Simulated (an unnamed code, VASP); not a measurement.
# AlNi3 in VASP and in the unnamed code

```
Al Ni
1.0
     0.00000    2.74469    2.74469
     2.74469    0.00000    2.74469
     2.74469    2.74469    0.00000
Al Ni
1 3
Direct
  0.50000 0.50000 0.50000
  0.25000 0.25000 0.25000
  0.00000 0.00000 0.00000
  0.75000 0.75000 0.75000
```

Alike in both runs: task single point; functional r2SCAN; k mesh 14 × 14 × 14; occupations gaussian, width 0.1 eV; no spin polarisation.

|  | VASP | unnamed code |
| --- | --- | --- |
| version | VASP 6.6.1 | unnamed code |
| potentials or method | VASP PAW PBE potentials, release 64 (Al, Ni) | scalar-relativistic, plane waves, PAW |
| plane-wave cutoff (eV) | 520 | 500 |
| valence electrons in the cell | 33 | 57 |

The unnamed code gave:

```
gap on the k mesh at the Fermi level (eV) : none
pressure (GPa)                            : 14.3
```

**Question.** What did VASP give for the same quantities?

**Answer.** gap on the k mesh at the Fermi level (eV): none; pressure (GPa): 14.5.

VASP's potentials were made for PBE, not for r2SCAN. A gap of «none» marks a metal or a gap that the smearing closes. VASP's potentials hold 33 valence electrons a cell and the unnamed code's 57, so a difference there can come from the potentials and not from the codes.

Cost of the runs:

|  | VASP | unnamed code |
| --- | --- | --- |
| wall time | not given | 22 s |
| run on | 1 core | 1 thread |
| processor | Intel Xeon 8259CL | Intel Xeon at 2.7 GHz |
| launch command | `mpirun -np 1 vasp_std > vasp.out` | `dft run input.yaml --threads 1 --pin off --max-ram 2560MiB --backend cpu --events-out ev --progress --plain --runs-dir out` |

Each run was timed once on a shared host, so it is rough. A run may also have computed things that aren't shown. The unnamed code was a development build. These times show the scale of the cost.
